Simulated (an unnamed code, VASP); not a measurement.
One calculation of CdSnAs2, two programs

```
Sn Cd As
1.0
    -3.07305    3.07305    6.02116
     3.07305   -3.07305    6.02116
     3.07305    3.07305   -6.02116
Sn Cd As
2 2 4
Cartesian
  0.0000 0.0000 6.0212
  3.0730 0.0000 3.0106
  0.0000 3.0730 3.0106
  0.0000 0.0000 0.0000
  -1.5080 1.5365 7.5265
  1.5365 1.5650 -1.5053
  4.5810 1.5365 1.5053
  1.5365 1.5080 4.5159
```

Alike in both runs: task single point; functional PBEsol; k mesh 6 × 6 × 6; occupations fermi-dirac, width 0.05 eV; no spin polarisation.

```csv
,VASP,unnamed code
version,VASP 6.6.1,unnamed code
potentials or method,"VASP PAW PBE potentials, release 64 (Sn_d, Cd, As), cutoff 520 eV","all-electron LAPW, scalar-relativistic"
```

The unnamed code gave:

- pressure (GPa): -0.8
- rms of the force components (eV/Å): 0.062

Q: Which values does VASP return?

A: Pressure (GPa): -0.7; rms of the force components (eV/Å): 0.058.

VASP's potentials were made for PBE, not for PBEsol. Atom by atom the forces differ by 0.004 eV/Å (rms over components). The unnamed code ran all-electron here, and VASP with PAW potentials.

How long it took:

|  | VASP | unnamed code |
| --- | --- | --- |
| wall time | not given | 80 s |
| run on | 1 core | 4 threads |
| processor | Intel Xeon 6975P-C (Granite Rapids) | Intel Xeon Platinum 8375C (Ice Lake) |
| launch command | `mpirun -np 1 vasp_std > vasp.out` | `dft run input.yaml --threads 4 --pin off --max-ram 12288MiB --backend cpu --events-out ev --progress --plain --runs-dir out` |

Each run was timed once on a shared host, so it is rough. A time includes anything else that the run computed. The unnamed code was a development build.
